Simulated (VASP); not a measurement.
The system is Pa.

```
CELL_PARAMETERS angstrom
-1.98678 1.98678 1.63903
1.98678 -1.98678 1.63903
1.98678 1.98678 -1.63903
ATOMIC_POSITIONS crystal
Pa 0.00000 0.00000 0.00000
```

Base run:

| Item | Value |
| --- | --- |
| Program | VASP 6.6.1 |
| Functional | PBE |
| Potentials or basis | VASP PAW PBE potentials, release 64 (Pa) |
| Cutoff | 500 eV |
| k mesh | 7 × 7 × 7 |
| Occupations | methfessel-paxton, width 0.05 eV |
| Spin | no spin polarisation |

Its results: band gap on the k mesh zero (an odd number of electrons rules out a gap without spin polarisation); pressure -5.1 GPa.

Question: The run is repeated on the same cell with these changes: k mesh from 7 × 7 × 7, through Γ to 7 × 7 × 7, shifted; occupations from methfessel-paxton, width 0.05 eV to fermi-dirac, width 0.1 eV. What comes out?

Answer: Band gap on the k mesh zero (an odd number of electrons rules out a gap without spin polarisation); pressure -3.2 GPa.

Caveats: spin-orbit coupling is left out, which moves the levels of the heavy elements; the cell stands under tension (at least some runs); the stress differs along the axes, from -8 to -1 GPa (at least some runs).

Timing: of two timed runs behind this (PBE single point), the shorter needed 11 s of wall time and the longer 12 s, on one MPI rank of AMD EPYC 7R13 (Zen 3). Launch command: `mpirun -np 1 vasp_std > vasp.out`. The hosts were shared with other jobs, which can slow a run.
